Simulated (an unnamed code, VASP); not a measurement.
**CsGe2 in VASP and in the unnamed code**

File INCAR:

```
PREC = Accurate ; ENCUT = 600
EDIFF = 1E-6 ; ISMEAR = 0
SIGMA = 0.1 ; LREAL = F
LASPH = T ; NELM = 100
ALGO = Normal ; ISIF = 3
LWAVE = F ; LCHARG = F
GGA = PE ; IBRION = 2
NSW = 90 ; EDIFFG = -0.04
```

File KPOINTS:

```
regular mesh
0
Gamma
  4 4 4
```

Contents of POSCAR:

```
CsGe2
1.0
    5.6760267984      0.0000000000      0.0000000000
    0.0000000000      5.6760267984      0.0000000000
    0.0000000000      0.0000000000      5.6760267984
Cs Ge
2 4
Direct
    0.0000000000      0.0000000000      0.0000000000
    0.5000000000      0.5000000000      0.5000000000
    0.2500000000      0.2500000000      0.2500000000
    0.2500000000      0.7500000000      0.7500000000
    0.7500000000      0.7500000000      0.2500000000
    0.7500000000      0.2500000000      0.7500000000
```

Input for the unnamed code:

```yaml
crystal:
  lattice:
    - [5.6760267984, 0.0, 0.0]
    - [0.0, 5.6760267984, 0.0]
    - [0.0, 0.0, 5.6760267984]
  atoms:
    - { symbol: Cs, position: [0.0, 0.0, 0.0] }
    - { symbol: Cs, position: [0.5, 0.5, 0.5] }
    - { symbol: Ge, position: [0.25, 0.25, 0.25] }
    - { symbol: Ge, position: [0.25, 0.75, 0.75] }
    - { symbol: Ge, position: [0.75, 0.75, 0.25] }
    - { symbol: Ge, position: [0.75, 0.25, 0.75] }
basis:
  ecutwfc: 420
kpoints:
  mp_grid: { grid: [4, 4, 4] }
hamiltonian:
  xc: pbe
scf:
  occupations: { method: gaussian, width: 0.1 }
  lower_state_search: "off"
output:
  forces: true
  stress: true
  eigenvalues: true
relax:
  adjacent_minimum: "off"
  f_tol: 0.04
  max_steps: 70
  cell: { stress_tol: 0.4 }
```

Alike in both runs: task relaxation of cell and atoms; functional PBE; k mesh 4 × 4 × 4; occupations gaussian, width 0.1 eV; no spin polarisation.

```csv
,VASP,unnamed code
version,VASP 6.6.1,unnamed code
potentials or method,"VASP PAW PBE potentials, release 64 (Cs_sv, Ge_d), cutoff 600 eV","scalar-relativistic, plane waves, PAW"
valence electrons in the cell,74,74
```

|  | VASP | unnamed code | unnamed code less VASP |
| --- | --- | --- | --- |
| gap on the k mesh at the Fermi level, each at its own relaxed structure (eV) | none | none | - |
| relaxed volume (Å³/atom) | 68.97 | 66.40 | -2.568 |
| relaxed length of the cell vector where the two differ most in proportion (Å) | 7.452 | 7.358 | -0.0937 |

A gap of «none» marks a metal or a gap that the smearing closes.

Neither program's run includes spin-orbit coupling. Noted on VASP's run: the volume moved by over 15 %.

Run times:

- unnamed code: 98 s of wall time on 1 thread of an Arm Neoverse V1, started by `dft run input.yaml --threads 1 --pin off --max-ram 2560MiB --backend cpu --events-out ev --progress --plain --runs-dir out`.

Each time is that of a single run on a host shared with other jobs, which can slow it. The unnamed code's time covers its whole relaxation, of 11 steps. The unnamed code was a development build.
